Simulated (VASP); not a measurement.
Write the native input for VASP 6.6.1 that does the following.

```yaml
Task: single point
Functional: PBE
Dispersion: D3(BJ)
Potentials_or_basis: VASP PAW PBE potentials, release 64 (Ge_d, H)
Cutoff: 410 eV
k_mesh: 1 × 1 × 1
Occupations: gaussian, width 0.005 eV
Spin: no spin polarisation
Dipole_correction: no
Further_INCAR_settings: ALGO = Normal; EDIFF = 1e-06; NBANDS = 17; NELMDL = -8
```

The structure of GeH4 lies in POSCAR:

```
GeH4
1.0
   12.8008860920      0.0000000000      0.0000000000
    0.0000000000     13.3008860920      0.0000000000
    0.0000000000      0.0000000000     13.8008860920
Ge H
1 4
Direct
    0.5028834600      0.5048254300      0.5007971300
    0.4043882200      0.4687416400      0.4477781800
    0.4778818700      0.5208524400      0.6084536300
    0.5892351000      0.4254650000      0.4907398800
    0.5399697300      0.6042839600      0.4561361000
```

These files were run (other wordings do the same):

INCAR

```
SYSTEM = GeH4
ALGO = Normal
EDIFF = 1E-6
ENCUT = 410
GGA = PE
GGA_COMPAT = .False.
ISIF = 2
ISMEAR = 0
IVDW = 12
LASPH = .True.
LCHARG = .False.
LREAL = .False.
LWAVE = .False.
NBANDS = 17
NELM = 120
NELMDL = -8
PREC = Accurate
SIGMA = 0.005
```

KPOINTS

```
k-points
0
Gamma
  1 1 1
  0 0 0
```

Potentials or basis: VASP PAW PBE potentials, release 64 (Ge_d, H).

The run is started by

```console
$ cat potpaw_PBE.64/Ge_d/POTCAR potpaw_PBE.64/H/POTCAR > POTCAR
$ mpirun -np 1 vasp_gam > vasp.out
```

It gave:

```json
{
 "Largest force": "0.025 eV/Å",
 "Gap between the frontier levels": "7.49 eV",
 "Dispersion energy per atom": "-0.010 eV"
}
```

Run time: 3.7 min on 1 thread of AMD EPYC 7R13 Processor (Zen 3), on a shared host, peak memory 1.2 GiB.
